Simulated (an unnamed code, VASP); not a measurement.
**One calculation of O, two programs**

```
O
1.0
     9.00000    0.00000    0.00000
     0.00000    9.50000    0.00000
     0.00000    0.00000   10.00000
O
2
Cartesian
  4.5000 4.7500 4.3951
  4.5000 4.7500 5.6049
```

Alike in both runs: functional PBEsol; k mesh 1 × 1 × 1; occupations fermi-dirac, width 0.05 eV; collinear spin.

The unnamed code relaxed the structure, and its values are those at the end. VASP's run is a single point on that final structure, the one shown.

```csv
,VASP,unnamed code
version,VASP 6.6.1,unnamed code
potentials or method,"VASP PAW PBE potentials, release 64 (O), cutoff 520 eV","plane waves, PAW"
valence electrons in the cell,12,12
```

The unnamed code gave:

| Quantity | Value |
| --- | --- |
| rms of the force components (eV/Å) | 0.013 |
| net moment per atom (μB) | 1.00 |
| size of the moment on the site where the two differ most (μB) | 0.55 |

Q: Estimate VASP's values.

A: rms of the force components (eV/Å): 0.805; net moment per atom (μB): 1.00; size of the moment on the site where the two differ most (μB): 0.81.

VASP's potentials were made for PBE, not for PBEsol. Site moments also hang on the region over which each program counts them. One of these differences is far larger than is usual between the two programs; its cause wasn't traced. With one functional, cell and mesh, what is left measures potentials, basis and numerics. The unnamed code's warnings: end state compared, force scf threshold loose, stress scf threshold loose.

Noted on VASP's run: the standard files for N, O and F lose accuracy on very short bonds.
